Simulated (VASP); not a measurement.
# InGaP2 (P-4m2) in VASP: notebook, part 2 of 2

VASP 6.6.1. The steps go on from the part before.

## 3. Single point, PBE

INCAR

```
PREC = Accurate ; ENCUT = 500
EDIFF = 1E-6 ; ISMEAR = 0
SIGMA = 0.001 ; LREAL = False
LASPH = True ; NELM = 120
ALGO = Normal ; ISIF = 2
LWAVE = False ; LCHARG = False
GGA = PE ; NBANDS = 26
GGA_COMPAT = False
```

KPOINTS

```
regular mesh
0
Gamma
  4 4 4
```

POSCAR

```
InGaP2
1.0
    4.0043302189      0.0000000000      0.0000000000
    0.0000000000      4.0043302189      0.0000000000
    0.0000000000      0.0000000000      5.7125965203
Ga P In
1 2 1
Direct
    0.0000000000      0.0000000000      0.0000000000
    0.0000000000      0.5000000000      0.2286480184
    0.5000000000      0.0000000000      0.7713519816
    0.5000000000      0.5000000000      0.5000000000
```

Potentials or basis: VASP PAW PBE potentials, release 64 (Ga_d, P, In_d).

Run with:

```
$ cat potpaw_PBE.64/Ga_d/POTCAR potpaw_PBE.64/P/POTCAR potpaw_PBE.64/In_d/POTCAR > POTCAR
$ mpirun -np 1 vasp_std > vasp.out
```

OUTCAR:

```text
PREC = Accurate
   ENCUT = 500
   EDIFF = 1E-6
   ISMEAR = 0
   LREAL = False
   LASPH = True
   NELM = 120
   ISIF = 2
   GGA = PE

 ion  position               nearest neighbor table
   1  0.000  0.000  0.000-   2 2.39   3 2.39   2 2.39   3 2.39
   2  0.000  0.500  0.229-   1 2.39   1 2.39   4 2.53   4 2.53
   3  0.500  0.000  0.771-   1 2.39   1 2.39   4 2.53   4 2.53
   4  0.500  0.500  0.500-   2 2.53   3 2.53   3 2.53   2 2.53

  LATTYP: Found a simple tetragonal cell.
 ALAT       =     4.0043302189
 C/A-ratio  =     1.4266047524

  Lattice vectors:

 A1 = (   4.0043302189,   0.0000000000,   0.0000000000)
 A2 = (   0.0000000000,   4.0043302189,   0.0000000000)
 A3 = (   0.0000000000,   0.0000000000,   5.7125965203)

Analysis of symmetry for initial positions (statically):
=====================================================================
 Subroutine PRICEL returns:
 Original cell was already a primitive cell.

 Routine SETGRP: Setting up the symmetry group for a
 simple tetragonal supercell.

 Subroutine GETGRP returns: Found  8 space group operations
 (whereof  8 operations were pure point group operations)
 out of a pool of 16 trial point group operations.

The static configuration has the point symmetry D_2d.

Analysis of symmetry for dynamics (positions and initial velocities):
=====================================================================
 Subroutine PRICEL returns:
 Original cell was already a primitive cell.

 Routine SETGRP: Setting up the symmetry group for a
 simple tetragonal supercell.

 Subroutine GETGRP returns: Found  8 space group operations
 (whereof  8 operations were pure point group operations)
[... 112 lines left out ...]
   EMIN   =  10.00;   EMAX   =-10.00  energy-range for DOS
   EFERMI =   0.00;   METHOD = LEGACY
   ISMEAR =     0;   SIGMA  =   0.00  broadening in eV -4-tet -1-fermi 0-gaus
   EFERMI_NEDOS =   21; number of points for ismear=-14 and -15
   IALGO  =     38    algorithm
   IMIX   =      4    mixing-type and parameters
     AMIX     =   0.40;   BMIX     =  1.00
     AMIX_MAG =   1.60;   BMIX_MAG =  1.00
  volume/ion in A,a.u.               =      22.90       154.54
  Fermi-wavevector in a.u.,A,eV,Ry     =   1.199162  2.266088 19.565038  1.437990
  Thomas-Fermi vector in A             =   2.335032
   LORBIT       =      0    0 simple, 1 ext, 2 COOP (PROOUT), +10 PAW based schemes
   GGA     = PE    functional components
   LHFCALC =     F    Hartree Fock is set to
   AEXX    =    0.0000 exact exchange contribution
   IVDW    =     0    specifies the selected vdW correction
   LEPSILON=     F    determine dielectric tensor
   LRPA    =     F    only Hartree local field effects (RPA)
 non-spin polarized calculation
 Gauss-broadening in eV      SIGMA  =   0.00
  energy-cutoff  :      500.00
  volume of cell :       91.60
 maximum number of plane-waves:      2357
 NGX is ok and might be reduce to    30
   NGX = 15   NGY = 15   NGZ = 21

 number of electron      36.0000000 magnetization

 Free energy of the ion-electron system (eV)
  ---------------------------------------------------
  ext. energy  EPLUGINS =         0.00000000
  ---------------------------------------------------
  free energy    TOTEN  =       -17.33458001 eV

  energy without entropy =      -17.33458001  energy(sigma->0) =      -17.33458001

 E-fermi :   4.9777     XC(G=0):  -9.4948

 val. band max:        4.9382815823   @ k =   0.0000   0.0000   0.0000
 cond. band min:       5.8517683438   @ k =   0.0000   0.0000   0.0000
 fundamental gap:      0.9134867614
 Fermi energy:         4.9777190330

 k-point     1 :       0.0000    0.0000    0.0000
  band No.  band energies     occupation
      1      -9.7709      2.00000
      2      -9.6978      2.00000
      3      -9.6978      2.00000
      4      -9.6596      2.00000
      5      -9.6084      2.00000
      6      -9.3865      2.00000
[... 511 lines left out ...]
     25      10.9682      0.00000
     26      11.0621      0.00000

------------------------ aborting loop because EDIFF is reached ----------------------------------------

  FORCE on cell =-STRESS in cart. coord.  units (eV):
  Direction    XX          YY          ZZ          XY          YZ          ZX
  --------------------------------------------------------------------------------------
  -------------------------------------------------------------------------------------
  Total        1.2863783      1.2863783      0.8962901      0.0000000      0.0000000      0.0000000
  in kB       22.5001779     22.5001779     15.6771044      0.0000000      0.0000000      0.0000000
  external PRESSURE =      20.2258200 kB  Pullay stress =       0.0000000 kB

 VOLUME and BASIS-vectors are now :
 -----------------------------------------------------------------------------
  energy-cutoff  :      500.00
  volume of cell :       91.60
      direct lattice vectors                 reciprocal lattice vectors
     4.004330219  0.000000000  0.000000000     0.249729654  0.000000000  0.000000000
     0.000000000  4.004330219  0.000000000     0.000000000  0.249729654  0.000000000
     0.000000000  0.000000000  5.712596520     0.000000000  0.000000000  0.175051747

 POSITION                                       TOTAL-FORCE (eV/Angst)
 -----------------------------------------------------------------------------------
      0.00000      0.00000      0.00000        -0.000000      0.000000      0.000000
      0.00000      2.00217      1.30617        -0.000000      0.000000     -0.004502
      2.00217      0.00000      4.40642        -0.000000      0.000000      0.004502
      2.00217      2.00217      2.85630         0.000000     -0.000000      0.000000
 -----------------------------------------------------------------------------------
    total drift:                                0.000000      0.000000      0.000000

  FREE ENERGIE OF THE ION-ELECTRON SYSTEM (eV)
  ---------------------------------------------------
  free  energy   TOTEN  =       -17.3345800066 eV

  energy  without entropy=      -17.3345800066  energy(sigma->0) =      -17.33458001
```

OSZICAR:

```text
N       E                     dE             d eps       ncg     rms          rms(c)
DAV:   1     0.267780940857E+03    0.26778E+03   -0.16869E+04   956   0.176E+03
DAV:   2     0.125548416937E+02   -0.25523E+03   -0.24617E+03   992   0.407E+02
DAV:   3    -0.169182066760E+02   -0.29473E+02   -0.29021E+02  1172   0.133E+02
DAV:   4    -0.180123037200E+02   -0.10941E+01   -0.10907E+01  1114   0.263E+01
DAV:   5    -0.180506291352E+02   -0.38325E-01   -0.38306E-01  1408   0.467E+00    0.729E+00
DAV:   6    -0.173823116484E+02    0.66832E+00   -0.11379E+00  1342   0.147E+01    0.433E+00
DAV:   7    -0.173346867460E+02    0.47625E-01   -0.51725E-01  1438   0.418E+00    0.165E+00
DAV:   8    -0.173338309630E+02    0.85578E-03   -0.65375E-02  1292   0.294E+00    0.610E-01
DAV:   9    -0.173344061186E+02   -0.57516E-03   -0.10910E-02  1356   0.171E+00    0.216E-01
DAV:  10    -0.173344061051E+02    0.13561E-07   -0.14603E-03  1270   0.449E-01    0.128E-01
DAV:  11    -0.173345822924E+02   -0.17619E-03   -0.65195E-04  1190   0.198E-01    0.113E-01
DAV:  12    -0.173345770822E+02    0.52101E-05   -0.67737E-05  1034   0.685E-02    0.461E-02
DAV:  13    -0.173345783384E+02   -0.12561E-05   -0.50326E-06  1172   0.129E-02    0.334E-02
DAV:  14    -0.173345800022E+02   -0.16638E-05   -0.25612E-06   844   0.146E-02    0.137E-02
DAV:  15    -0.173345800066E+02   -0.44338E-08   -0.38132E-07   618   0.966E-03
   1 F= -.17334580E+02 E0= -.17334580E+02  d E =0.000000E+00
```

stdout:

```text
POSCAR found type information on POSCAR GaP In
 POSCAR found :  3 types and       4 ions
 scaLAPACK will be used
 LDA part: xc-table for (Slater+PW92), standard interpolation
 POSCAR, INCAR and KPOINTS ok, starting setup
 FFT: planning ... GRIDC
 FFT: planning ... GRID_SOFT
 FFT: planning ... GRID
 WAVECAR not read
 entering main loop
```

Run time: 61 s. Hardware: 1 thread of Intel Xeon (Emerald Rapids), shared host; peak memory 0.2 GiB.

What came out:

```
Free energy            : -17.3346 eV
Pressure               : 2.0 GPa
Largest force          : 0.005 eV/Å
Band gap on the k mesh : 0.91 eV
```

Forces on the atoms (eV/Å):
```
Ga   0.000  0.000  0.000
P    0.000  0.000 -0.005
P    0.000  0.000  0.005
In   0.000  0.000  0.000
```

Caveat: spin-orbit coupling is left out, which moves the levels of the heavy elements. A k mesh can miss the band edges.
